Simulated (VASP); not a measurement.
A run of VASP 6.6.1 is set up as follows.

INCAR

```
PREC = Accurate
ENCUT = 600
EDIFF = 1E-6
ISMEAR = -1
SIGMA = 0.05
LREAL = False
LASPH = True
NELM = 80
ALGO = Normal
ISIF = 3
LWAVE = False
LCHARG = False
GGA = RP
IBRION = 2
NSW = 60
EDIFFG = -0.01
```

KPOINTS

```
regular mesh
0
Gamma
  7 7 7
```

The input POSCAR:

```
TePb
1.0
    4.0022870000      0.0000000000      0.0000000000
    0.0000000000      4.0022870000      0.0000000000
    0.0000000000      0.0000000000      4.0022870000
Pb Te
1 1
Direct
    0.0000000000      0.0000000000      0.0000000000
    0.5000000000      0.5000000000      0.5000000000
```

Potentials or basis: VASP PAW PBE potentials, release 64 (Pb_d, Te).

Launch:

```console
$ cat potpaw_PBE.64/Pb_d/POTCAR potpaw_PBE.64/Te/POTCAR > POTCAR
$ mpirun -np 1 vasp_std > vasp.out
```

Task: Predict the relaxed volume.

Result: 33.30 Å³/atom.

Task: What does it give for the space group after relaxing (to 0.1 Å)?

Result: Pm-3m (No. 221).

Task: Estimate the band gap on the k mesh.

Result: Zero (bands 10 and 11 overlap by 0.67 eV).

Step by step:
```csv
step,energy change (eV),largest force (eV/Å),pressure (GPa),volume (Å³)
1,0.0000,0.0000,1.51,64.11
2,-0.0113,0.0000,-0.19,66.96
3,-0.0115,0.0000,0.00,66.61
```

Caveat: semilocal functionals underestimate gaps, and a narrow one can read as zero; the PAW data sets were made with another functional, which shifts forces and pressure a little; spin-orbit coupling is left out, which moves the levels of the heavy elements.

Time and hardware: the RPBE cell relaxation behind this (2 atoms in its input) took 16 s on one MPI rank of Intel Xeon 6975P-C (Granite Rapids). The host was shared with other jobs.
